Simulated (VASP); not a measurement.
A run of VASP 6.6.1:

File INCAR:

```
SYSTEM = MoS2
PREC = Accurate
ENCUT = 520
EDIFF = 1E-6
ISMEAR = 0
SIGMA = 0.02
LREAL = .False.
LASPH = .True.
NELM = 100
ALGO = Normal
ISIF = 2
LWAVE = .False.
LCHARG = .True.
GGA = PS
LELF = .True.
LVHAR = .True.
NBANDS = 20
```

The input KPOINTS:

```
Automatic mesh
0
Gamma
  12 12 2
  0 0 0
```

POSCAR

```
MoS2
1.0
    3.1415002746      0.0000000000      0.0000000000
   -1.5707501373      2.7206190438      0.0000000000
    0.0000000000      0.0000000000     17.3373047926
Mo S
1 2
Direct
    0.0000000000      0.0000000000      0.0000000000
    0.3333333333      0.6666666667      0.0898690552
    0.3333333333      0.6666666667      0.9101309448
```

Potentials or basis: VASP PAW PBE potentials, release 64 (Mo_sv, S).

Launch:

```sh
$ cat potpaw_PBE.64/Mo_sv/POTCAR potpaw_PBE.64/S/POTCAR > POTCAR
$ mpirun -np 1 vasp_std > vasp.out
```

Hardware: 1 thread of Intel(R) Xeon(R) Platinum 8259CL CPU @ 2.50GHz (Skylake/Cascade Lake) (shared host).

Q: How long does it take, and how much memory?

A: It took 2 min on 1 thread of Intel(R) Xeon(R) Platinum 8259CL CPU @ 2.50GHz (Skylake/Cascade Lake), with other jobs on the host, peak memory 0.31 GiB. Counts: scf iterations 22, k points 38.
